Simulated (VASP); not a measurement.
A run of VASP 6.6.1:

File INCAR:

```
ALGO     = Normal         # electronic algorithm
EDIFF    = 1E-6           # SCF threshold, eV
ENCUT    = 500            # plane-wave cutoff, eV
GGA      = PS             # functional
GGA_COMPAT= False        
ISIF     = 2              # what is computed and relaxed
ISMEAR   = 0              # smearing method
LASPH    = True           # aspherical terms in the spheres
LCHARG   = False          # write CHGCAR
LREAL    = False          # projectors in reciprocal space
LWAVE    = False          # write WAVECAR
NBANDS   = 14             # bands
NELM     = 120            # most SCF steps
PREC     = Accurate       # precision mode
SIGMA    = 0.1            # smearing width, eV
```

File KPOINTS:

```
k-points
0
Gamma
  6 6 6
```

Contents of POSCAR:

```
NaCl
1.0
    0.0000000000      2.8000000000      2.8000000000
    2.8000000000      0.0000000000      2.8000000000
    2.8000000000      2.8000000000      0.0000000000
Na Cl
1 1
Direct
    0.0000000000      0.0000000000      0.0000000000
    0.5000000000      0.5000000000      0.5000000000
```

Potentials or basis: VASP PAW PBE potentials, release 64 (Na_pv, Cl).

Command:

```console
$ cat potpaw_PBE.64/Na_pv/POTCAR potpaw_PBE.64/Cl/POTCAR > POTCAR
$ mpirun -np 1 vasp_std > vasp.out
```

Hardware: 1 thread of Intel Xeon 8481C (shared host).

Estimate the wall time of this run.

Wall time 11 s on 1 thread of Intel Xeon 8481C (shared host), peak memory 0.16 GiB. Counts: scf iterations 12, k points 16.
